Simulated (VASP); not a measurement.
Input of a VASP 6.6.1 run:

File INCAR:

```
SYSTEM = BaO
ALGO = Normal
EDIFF = 1E-7
EDIFFG = -0.02
ENCUT = 600
GGA_COMPAT = .False.
IBRION = 2
ISIF = 3
ISMEAR = 0
LASPH = .True.
LCHARG = .False.
LREAL = .False.
LWAVE = .False.
NELM = 120
NELMIN = 4
NSW = 80
PREC = Accurate
SIGMA = 0.01
```

File KPOINTS:

```
k-points
0
Gamma
  6 6 6
  0 0 0
```

POSCAR

```
BaO
1.0
    0.0000000000      2.7500000000      2.7500000000
    2.7500000000      0.0000000000      2.7500000000
    2.7500000000      2.7500000000      0.0000000000
Ba O
1 1
Direct
    0.0000000000      0.0000000000      0.0000000000
    0.5000000000      0.5000000000      0.5000000000
```

Potentials or basis: VASP PAW LDA potentials, release 64 (Ba_sv, O).

Launch:

```console
$ cat potpaw_LDA.64/Ba_sv/POTCAR potpaw_LDA.64/O/POTCAR > POTCAR
$ mpirun -np 1 vasp_std > vasp.out
```

Question: Estimate the band gap on the k mesh.

Answer: 1.70 eV.

Question: Estimate the space group after relaxing (to 0.1 Å).

Answer: Fm-3m (No. 225).

Question: Predict the relaxed volume.

Answer: 20.55 Å³/atom.

Final structure:
```yaml
crystal:
  lattice:
    - [0.00000, 2.73912, 2.73912]
    - [2.73912, 0.00000, 2.73912]
    - [2.73912, 2.73912, 0.00000]
  atoms:
    - { symbol: Ba, position: [0.00000, 0.00000, 0.00000] }
    - { symbol: O, position: [0.50000, 0.50000, 0.50000] }
```

Caveat: spin-orbit coupling is left out, which moves the levels of the heavy elements. A k mesh can miss the band edges.

Timing: the LDA cell relaxation behind this (2 atoms in its input) needed 24 s on one MPI rank of AMD EPYC 7R43 (Zen 3). The host was shared, so the time is rough.
